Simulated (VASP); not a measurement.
# Si3Ge (I-42d) in VASP: notebook, part 2 of 2

VASP 6.6.1.

### 3 Single point, PBE

The input, INCAR:

```
SYSTEM = Si3Ge
PREC     = Accurate       ! precision mode
ENCUT    = 520            ! plane-wave cutoff, eV
EDIFF    = 1E-6           ! SCF threshold, eV
ISMEAR   = 0              ! smearing method
SIGMA    = 0.02           ! smearing width, eV
LREAL    = .FALSE.        ! projectors in reciprocal space
LASPH    = .TRUE.         ! aspherical terms in the spheres
NELM     = 80             ! most SCF steps
ALGO     = Normal         ! electronic algorithm
ISIF     = 2              ! what is computed and relaxed
LWAVE    = .FALSE.        ! write WAVECAR
LCHARG   = .TRUE.         ! write CHGCAR
GGA      = PE             ! functional
LELF     = .TRUE.         ! ELF
LVHAR    = .TRUE.       
NBANDS   = 36             ! bands
```

The input, KPOINTS:

```
regular mesh
0
G
  10 10 10
  0 0 0
```

The input, POSCAR:

```
Si3Ge
1.0
   -2.7661776286      2.7661776286      5.5335693198
    2.7661776286     -2.7661776286      5.5335693198
    2.7661776286      2.7661776286     -5.5335693198
Si Ge
6 2
Direct
    0.5000000000      0.5000000000      0.0000000000
    0.6168206028      0.6250000000      0.4918206028
    0.1331793972      0.1250000000      0.5081793972
    0.2500000000      0.7500000000      0.5000000000
    0.8750000000      0.3831793972      0.0081793972
    0.3750000000      0.8668206028      0.9918206028
    0.0000000000      0.0000000000      0.0000000000
    0.7500000000      0.2500000000      0.5000000000
```

Potentials or basis: VASP PAW PBE potentials, release 64 (Si, Ge_d).

Command:

```
$ cat potpaw_PBE.64/Si/POTCAR potpaw_PBE.64/Ge_d/POTCAR > POTCAR
$ mpirun -np 1 vasp_std > vasp.out
```

OUTCAR:

```text
SYSTEM = Si3Ge
   PREC = Accurate
   ENCUT = 520
   EDIFF = 1E-6
   ISMEAR = 0
   LREAL = .FALSE.
   LASPH = .TRUE.
   NELM = 80
   ISIF = 2
   GGA = PE

 ion  position               nearest neighbor table
   1  0.500  0.500  0.000-   2 2.37   3 2.37   5 2.37   6 2.37
   2  0.617  0.625  0.492-   1 2.37   4 2.37   7 2.42   8 2.42
   3  0.133  0.125  0.508-   1 2.37   4 2.37   8 2.42   7 2.42
   4  0.250  0.750  0.500-   2 2.37   3 2.37   5 2.37   6 2.37
   5  0.875  0.383  0.008-   1 2.37   4 2.37   7 2.42   8 2.42
   6  0.375  0.867  0.992-   1 2.37   4 2.37   8 2.42   7 2.42
   7  0.000  0.000  0.000-   3 2.42   5 2.42   6 2.42   2 2.42
   8  0.750  0.250  0.500-   5 2.42   2 2.42   3 2.42   6 2.42

  LATTYP: Found a body centered tetragonal cell.
 ALAT       =     5.5323552572
 C/A-ratio  =     2.0004388954

  Lattice vectors:

 A1 = (  -2.7661776286,   2.7661776286,   5.5335693198)
 A2 = (   2.7661776286,  -2.7661776286,   5.5335693198)
 A3 = (   2.7661776286,   2.7661776286,  -5.5335693198)

Analysis of symmetry for initial positions (statically):
[... 194 lines left out ...]
 k-point     1 :       0.0000    0.0000    0.0000
  band No.  band energies     occupation
      1     -18.8658      2.00000
      2     -18.8658      2.00000
      3     -18.8644      2.00000
      4     -18.8610      2.00000
      5     -18.8591      2.00000
      6     -18.8591      2.00000
[... 925 lines left out ...]
     35       9.3677      0.00000
     36       9.9231      0.00000

 [... further k-points ...]

------------------------ aborting loop because EDIFF is reached ----------------------------------------

  FORCE on cell =-STRESS in cart. coord.  units (eV):
  Direction    XX          YY          ZZ          XY          YZ          ZX
  --------------------------------------------------------------------------------------
  -------------------------------------------------------------------------------------
  Total       -0.0716192     -0.0716192     -0.1021236      0.0000000     -0.0000000      0.0000000
  in kB       -0.6775081     -0.6775081     -0.9660763      0.0000000     -0.0000000      0.0000000
  external PRESSURE =      -0.7736975 kB  Pullay stress =       0.0000000 kB

 VOLUME and BASIS-vectors are now :
 -----------------------------------------------------------------------------
  energy-cutoff  :      520.00
  volume of cell :      169.37
      direct lattice vectors                 reciprocal lattice vectors
    -2.766177629  2.766177629  5.533569320     0.000000000  0.180754842  0.090357592
     2.766177629 -2.766177629  5.533569320     0.180754842  0.000000000  0.090357592
     2.766177629  2.766177629 -5.533569320     0.180754842  0.180754842  0.000000000

 POSITION                                       TOTAL-FORCE (eV/Angst)
 -----------------------------------------------------------------------------------
      0.00000      0.00000      5.53357         0.000000      0.000000      0.000000
      1.38309      1.33784      4.15018         0.000000     -0.000492     -0.000000
      1.38309      1.42834     -1.38339        -0.000000      0.000492     -0.000000
      2.76618     -0.00000      2.76678         0.000000      0.000000     -0.000000
     -1.33784      1.38309      6.91696         0.000492     -0.000000     -0.000000
      4.10402      1.38309      1.38339        -0.000492      0.000000     -0.000000
      0.00000      0.00000      0.00000         0.000000     -0.000000     -0.000000
     -0.00000      2.76618      2.76678         0.000000      0.000000     -0.000000
 -----------------------------------------------------------------------------------
    total drift:                               -0.000009     -0.000009     -0.000005

  FREE ENERGIE OF THE ION-ELECTRON SYSTEM (eV)
  ---------------------------------------------------
  free  energy   TOTEN  =       -41.4867591711 eV

  energy  without entropy=      -41.4867591711  energy(sigma->0) =      -41.48675917
```

Wall time 7.7 min (1 thread of Intel Xeon Platinum 8488C (Sapphire Rapids), shared host); peak memory 0.67 GiB.

Results:

```
Free energy            : -41.4868 eV
Pressure               : -0.1 GPa
Band gap on the k mesh : 0.60 eV (least direct gap 0.67 eV)
```

Levels at points of the mesh, in eV from the valence-band top:
```csv
k point,band 22,band 23,band 24,band 25,band 26,band 27,band 28,band 29,band 30,band 31
"(0.00, 0.00, 0.00)",-2.82,-2.82,0.00,0.00,0.00,0.67,0.86,2.23,2.52,2.52
"(0.50, 0.00, 0.00)",-2.67,-2.58,-2.50,-1.52,-1.35,2.34,2.45,2.72,2.94,3.55
"(0.50, 0.50, 0.00)",-1.38,-1.22,-1.22,-1.18,-1.18,1.09,1.09,2.39,2.39,3.42
"(0.50, 0.50, 0.50)",-2.81,-1.88,-1.88,-1.86,-1.86,0.64,0.64,0.86,0.86,1.19
```

### 4 Single point, PBE

The input, INCAR:

```
SYSTEM = Si3Ge
PREC = Accurate
ENCUT = 500
EDIFF = 1E-6
ISMEAR = 0
SIGMA = 0.1
LREAL = .False.
LASPH = .True.
NELM = 120
ALGO = Normal
ISIF = 2
LWAVE = .False.
LCHARG = .False.
GGA = PE
NBANDS = 36
GGA_COMPAT = .False.
```

The input, KPOINTS:

```
Automatic mesh
0
Gamma
  4 4 4
  0 0 0
```

The input, POSCAR:

```
Si3Ge
1.0
   -2.7664582281      2.7664582281      5.5297860668
    2.7664582281     -2.7664582281      5.5297860668
    2.7664582281      2.7664582281     -5.5297860668
Si Ge
6 2
Direct
    0.5000000000      0.5000000000      0.0000000000
    0.6169031009      0.6250000000      0.4919031009
    0.1330968991      0.1250000000      0.5080968991
    0.2500000000      0.7500000000      0.5000000000
    0.8750000000      0.3830968991      0.0080968991
    0.3750000000      0.8669031009      0.9919031009
    0.0000000000      0.0000000000      0.0000000000
    0.7500000000      0.2500000000      0.5000000000
```

Command:

```
$ cat potpaw_PBE.64/Si/POTCAR potpaw_PBE.64/Ge_d/POTCAR > POTCAR
$ mpirun -np 1 vasp_std > vasp.out
```

Wall time 2 min (1 thread of Intel Xeon 8481C, shared host); peak memory 0.37 GiB.

It converged, with:

| Quantity | Value |
| --- | --- |
| Free energy | -41.4703 eV |
| Pressure | -0.1 GPa |
| Largest force | 0.005 eV/Å |
| Band gap on the k mesh | 0.61 eV (least direct gap 0.67 eV) |

Forces on the atoms (eV/Å):
```
Si   0.000  0.000  0.000
Si   0.000 -0.005  0.000
Si   0.000  0.005  0.000
Si   0.000  0.000  0.000
Si   0.005  0.000  0.000
Si  -0.005  0.000  0.000
Ge   0.000  0.000  0.000
Ge   0.000  0.000  0.000
```

Levels at points of the mesh, in eV from the valence-band top:
```
           k point  band 22  band 23  band 24  band 25  band 26  band 27  band 28  band 29  band 30  band 31
(0.00, 0.00, 0.00)    -2.83    -2.83    -0.01    -0.01     0.00     0.66     0.85     2.23     2.52     2.52
(0.50, 0.00, 0.00)    -2.68    -2.58    -2.50    -1.52    -1.36     2.34     2.45     2.72     2.94     3.56
(0.50, 0.50, 0.00)    -1.39    -1.23    -1.23    -1.18    -1.18     1.08     1.08     2.38     2.38     3.41
(0.50, 0.50, 0.50)    -2.82    -1.89    -1.89    -1.86    -1.86     0.63     0.63     0.86     0.86     1.18
```

A k mesh can miss the band edges.

### 5 Summary

| cell | k mesh | cutoff (eV) | smearing | gap on the mesh (eV) | pressure (GPa) |
| --- | --- | --- | --- | --- | --- |
| a = 6.776 Å, angles 131.8, 131.8, 70.5°, 8 atoms | 10 × 10 × 10 | 520 | gaussian 0.01 eV | 0.59 | -0.1 |
| a = 6.777 Å, angles 131.8, 131.8, 70.5°, 8 atoms | 10 × 10 × 10 | 520 | gaussian 0.02 eV | 0.60 | -0.1 |
| a = 6.774 Å, angles 131.8, 131.8, 70.6°, 8 atoms | 4 × 4 × 4 | 500 | gaussian 0.1 eV | 0.61 | -0.1 |

Alike in all rows: task single point; level PBE; potentials or basis VASP PAW PBE potentials, release 64 (Si, Ge_d); no spin polarisation.

Absolute energies hang on the potentials; compare differences alone.
